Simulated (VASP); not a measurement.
The system is AlIn2As2P.

```
CELL_PARAMETERS angstrom
4.70276 0.00000 0.00000
0.00000 4.70276 0.00000
0.00000 0.00000 8.96784
ATOMIC_POSITIONS crystal
Al 0.00000 0.00000 0.76298
In 0.50000 0.50000 0.22012
In 0.00000 0.00000 0.11766
P 0.00000 0.00000 0.49812
As 0.50000 0.00000 0.41841
As 0.00000 0.50000 0.41841
```

The cell was generated, and may not be a known phase.

* Program: VASP 6.6.1
* Task: relaxation of cell and atoms
* Functional: PBE
* Potentials or basis: VASP PAW PBE potentials, release 64 (Al, In_d, P, As)
* Cutoff: 600 eV
* k mesh: 8 × 8 × 4
* Occupations: gaussian, width 0.1 eV
* Spin: no spin polarisation

At the start: pressure 0.3 GPa; volume 33.06 Å³/atom.

Task: Where does the relaxation end?

Result: Over 25 steps the energy falls by 17.8 meV/atom and the volume is 31.66 Å³/atom (-4.2 %); space group P4mm (No. 99, to 0.1 Å) before and after.

Step by step:
```
step  energy change (eV)  largest force (eV/Å)  pressure (GPa)  volume (Å³)
   1              0.0000                0.4758            0.35       198.33
   2             -0.0140                0.2426            0.02       200.40
   3             -0.0173                0.2123           -0.22       202.01
   4             -0.0291                0.1822           -0.27       201.76
   5             -0.0545                0.2508           -0.38       200.95
   6             -0.0212                0.4553           -0.66       199.08
   7             -0.0568                0.2864           -0.45       200.53
   8             -0.0685                0.2850           -0.27       198.27
   9             -0.0751                0.2718           -0.01       195.35
  10             -0.0831                0.2200           -0.05       194.87
  11             -0.0986                0.0797           -0.06       193.42
  12             -0.0919                0.2015           -0.02       190.54
  13             -0.1018                0.0899           -0.06       192.37
  14             -0.1038                0.1103            0.00       191.56
  15             -0.1041                0.1247            0.04       190.93
  16             -0.1052                0.0507            0.01       190.68
  17             -0.1055                0.0404           -0.02       190.40
  18             -0.1055                0.0346           -0.01       190.47
  19             -0.1060                0.0358           -0.01       190.37
  20             -0.1065                0.0595            0.01       190.13
  21             -0.1067                0.0265            0.00       190.15
  22             -0.1067                0.0247            0.00       190.15
  23             -0.1068                0.0177           -0.02       190.15
  24             -0.1069                0.0063           -0.05       190.14
  25             -0.1069                0.0069           -0.04       189.96
```

Final structure:
```yaml
crystal:
  lattice:
    - [4.55468, 0.00000, 0.00000]
    - [0.00000, 4.55468, 0.00000]
    - [0.00000, 0.00000, 9.15662]
  atoms:
    - { symbol: Al, position: [0.00000, 0.00000, 0.78292] }
    - { symbol: In, position: [0.50000, 0.50000, 0.19648] }
    - { symbol: In, position: [0.00000, 0.00000, 0.10853] }
    - { symbol: P, position: [0.00000, 0.00000, 0.52052] }
    - { symbol: As, position: [0.50000, 0.00000, 0.41362] }
    - { symbol: As, position: [0.00000, 0.50000, 0.41362] }
```

Run time: the PBE cell relaxation behind this (6 atoms in its input) took 91 min of wall time on one MPI rank of Intel Xeon 6975P-C (Granite Rapids). Launch command: `mpirun -np 1 vasp_std > vasp.out`. The host was shared, so the time is rough.
